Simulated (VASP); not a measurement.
Input of a VASP 6.6.1 run:

Contents of INCAR:

```
ALGO = Normal
EDIFF = 1E-7
EDIFFG = -0.02
ENCUT = 560
GGA = PS
GGA_COMPAT = F
IBRION = 2
ISIF = 3
ISMEAR = -1
LASPH = T
LCHARG = F
LREAL = F
LWAVE = F
NELM = 120
NELMIN = 4
NSW = 80
PREC = Accurate
PSTRESS = 600.0
SIGMA = 0.1
```

File KPOINTS:

```
k-points
0
Gamma
  13 13 13
```

Contents of POSCAR:

```
Re
1.0
    0.0000000000      2.6750000000      2.6750000000
    2.6750000000      0.0000000000      2.6750000000
    2.6750000000      2.6750000000      0.0000000000
Re
2
Direct
    0.0000000000      0.0000000000      0.0000000000
    0.2500000000      0.2500000000      0.2500000000
```

Potentials or basis: VASP PAW PBE potentials, release 64 (Re_sv_GW).

Launch:

```sh
$ cat potpaw_PBE.64/Re_sv_GW/POTCAR > POTCAR
$ mpirun -np 1 vasp_std > vasp.out
```

(1) Estimate the band gap on the k mesh.

(2) What does it give for the space group after relaxing (to 0.1 Å)?

(3) Estimate the relaxed cell.

(4) Estimate the relaxed volume.

Results:

(1) zero (bands 15 and 16 overlap by 1.55 eV).

(2) Fd-3m (No. 227).

(3) a = 3.685 Å, b = 3.685 Å, c = 3.685 Å, α = 60.00°, β = 60.00°, γ = 60.00°.

(4) 17.69 Å³/atom.

Caveat: the cell is relaxed towards a set pressure, so the run minimises the enthalpy, not the energy; the PAW data sets were made with another functional, which shifts forces and pressure a little; spin-orbit coupling is left out, which moves the levels of the heavy elements.

The PBEsol cell relaxation behind this (2 atoms in its input) took 3.9 min of wall time on one MPI rank of Intel Xeon 6975P-C (Granite Rapids). The host was shared, so the time is rough.
